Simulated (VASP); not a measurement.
Wanted: the native input for a VASP 6.6.1 run.

```yaml
Task: single point
Functional: LDA
Potentials_or_basis: VASP PAW LDA potentials, release 64 (Si, Ge_d, C)
Cutoff: 520 eV
k_mesh: 1 × 1 × 1, shifted
Occupations: fermi-dirac, width 0.01 eV
Spin: no spin polarisation
Dipole_correction: no
Further_INCAR_settings: LREAL = Auto; ALGO = Normal; EDIFF = 1e-06; NBANDS = 88
```

The structure of Si15GeC15 (a cell with a defect) lies in POSCAR:

```
Si15GeC15
1.0
   -4.3797050000      4.3797050000     -4.3797050000
    4.3797050000      4.3797050000      4.3797050000
    4.3797050000     -4.3797050000     -4.3797050000
Si Ge C
15 1 15
Direct
   -0.0030982400      0.0011312300      0.7450761800
   -0.0115309000      0.2527700400      0.4743127100
   -0.0017051800      0.5157215600      0.2519660100
   -0.0013354700      0.7567879500      0.0020239600
    0.2757929100      0.0296916100      0.5305968400
    0.2486085400      0.5044328700     -0.0032604000
    0.2445753000      0.7476544300      0.7486250800
    0.4932930800      0.0019118800      0.2514557500
    0.4948086400      0.2527807200      0.0082843100
    0.4989314000      0.4758725500      0.7537174800
    0.4946477300      0.7487231600      0.4980104100
    0.7353284500     -0.0101436900     -0.0109698100
    0.7544291000      0.2528017300      0.7479809800
    0.7441649300      0.5036725300      0.5023654900
    0.7497219100      0.7579311600      0.2537540800
    0.2163517600      0.2527772200      0.2565461500
    0.0072733100      0.2528053500      0.7388101400
   -0.0080671300      0.5079451500      0.4967368100
    0.0076655000      0.7766889100      0.2619188900
    0.2496510100      0.0004810000      0.7585517700
   -0.0206067200     -0.0104247800     -0.0189316100
    0.2425999200      0.5159482800      0.2442503500
    0.2463022100      0.7534585700     -0.0004928400
    0.5051163900      0.0021618600      0.5040958500
    0.4936819700      0.2527857000      0.2605288600
    0.5019805600      0.5050859500      0.0108668000
    0.4837367200      0.7288433900      0.7380143100
    0.7367620200     -0.0023862000      0.2415725400
    0.7468794300      0.2527903700     -0.0003532200
    0.7557507600      0.5034107900      0.7547264400
    0.7456013700      0.7520795200      0.4988149700
```

One way to write it, as run:

INCAR

```
SYSTEM = Si15GeC15
ALGO = Normal ; EDIFF = 1E-6
ENCUT = 520 ; GGA = CA
GGA_COMPAT = .FALSE. ; ISIF = 2
ISMEAR = -1 ; LASPH = .TRUE.
LCHARG = .FALSE. ; LREAL = Auto
LWAVE = .FALSE. ; NBANDS = 88
NELM = 120 ; PREC = Accurate
SIGMA = 0.01
```

KPOINTS

```
Automatic mesh
0
Gamma
  1 1 1
  0.25 0.25 0.25
```

Potentials or basis: VASP PAW LDA potentials, release 64 (Si, Ge_d, C).

Run with:

```sh
$ cat potpaw_LDA.64/Si/POTCAR potpaw_LDA.64/Ge_d/POTCAR potpaw_LDA.64/C/POTCAR > POTCAR
$ mpirun -np 1 vasp_std > vasp.out
```

Results of the run:

| Property | Result |
| --- | --- |
| Pressure | -6.0 GPa |
| Largest force | 0.258 eV/Å |
| Band gap on the k mesh | 1.13 eV |

Caveat: the k points lie up to 1.01 Å⁻¹ apart, too coarse for converged energies, forces and pressures.

Wall time 56 s on 1 thread of Intel Xeon 8481C, with other jobs on the host, peak memory 0.33 GiB.
